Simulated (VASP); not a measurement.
Here is a VASP 6.6.1 calculation.

The input POSCAR:

```
BaTe
1.0
    0.0000000000      3.5323868441      3.5323868441
    3.6743887952      0.0000000000      3.5323868441
    3.6743887952      3.5323868441      0.0000000000
Ba Te
1 1
Direct
    0.0000000000      0.0000000000      0.0000000000
    0.5000000000      0.5000000000      0.5000000000
```

INCAR.step1

```
  PREC = Accurate
  ENCUT = 520
  EDIFF = 1E-5
  ISMEAR = 0
  SIGMA = 0.01
  LREAL = F
  LASPH = T
  NELM = 100
  ALGO = Normal
  ISIF = 2
  LWAVE = T
  NBANDS = 15
  GGA = PE
```

The input INCAR.step2:

```
  PREC = Accurate
  ENCUT = 520
  EDIFF = 1E-6
  ISMEAR = 0
  SIGMA = 0.01
  LREAL = F
  LASPH = T
  NELM = 100
  ALGO = Normal
  ISIF = 2
  LWAVE = F
  LCHARG = T
  GGA = PE
  LHFCALC = T
  HFSCREEN = 0.2079
  PRECFOCK = Normal
  LELF = T
  LVHAR = T
  NBANDS = 15
  ISTART = 1
```

File KPOINTS:

```
regular mesh
0
Gamma
  4 4 4
```

Potentials or basis: VASP PAW PBE potentials, release 64 (Ba_sv, Te).

Command:

```console
$ cat potpaw_PBE.64/Ba_sv/POTCAR potpaw_PBE.64/Te/POTCAR > POTCAR
$ cp INCAR.step1 INCAR
$ mpirun -np 1 vasp_std > vasp.out
$ cp INCAR.step2 INCAR
$ mpirun -np 1 vasp_std > vasp.out
```

**Question.** Predict the band gap on the k mesh.

**Answer.** 2.36 eV (least direct gap 2.74 eV).

**Question.** Predict the pressure.

**Answer.** -1.0 GPa.

Stress tensor (GPa, compression positive):
```
-2.20  0.00  0.00
 0.00 -0.39  0.00
 0.00  0.00 -0.39
```

Caveat: the cell differs from its parent crystal (uniaxial x strain +4.0%); the PAW data sets were made with another functional, which shifts forces and pressure a little; spin-orbit coupling is left out, which moves the levels of the heavy elements. A k mesh can miss the band edges.

The HSE06 single point behind this (2 atoms in its input) took 40 min of wall time on one MPI rank of Intel Xeon 8259CL. The host was shared, so the time is rough.
